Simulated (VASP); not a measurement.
Runs of VASP 6.6.1 on HfO2. The structure is that of space group Fm-3m (No. 225), or close to it. The cells are those of the table. 

```csv
task,cell,gap on the mesh (eV),pressure (GPa)
relaxation of cell and atoms,"relaxed from a = 3.617 Å, angles 60.0°, 3 atoms",3.80,0.0
single point,"a = 3.568 Å, angles 60.0°, 3 atoms",3.84,3.9
single point,"a = 3.595 Å, angles 60.0°, 3 atoms",3.78,(a)
single point,"a = 3.577 Å, angles 60.0°, 3 atoms",(b),1.9
```

Alike in all rows: level PBE; potentials or basis VASP PAW PBE potentials, release 64 (Hf_pv, O); no spin polarisation; k mesh 6 × 6 × 6; cutoff (eV) 600; smearing gaussian 0.01 eV.

**Question.** Fill in the values left out.

**Answer.** (a) -1.9; (b) 3.82.

Caveats: spin-orbit coupling is left out, which moves the levels of the heavy elements; the cell stands under pressure (at least some runs).

A k mesh can miss the band edges, and the runs leave out spin-orbit coupling on Hf.

Wall-clock times with 3 atoms in the input: PBE single point (3 runs), 11 to 31 s each; PBE cell relaxation, 55 s. They ran on one MPI rank of Intel Xeon (Emerald Rapids) or Intel Xeon 8481C. The times give a sense of scale, and aren't a controlled comparison. The hosts were shared with other jobs.
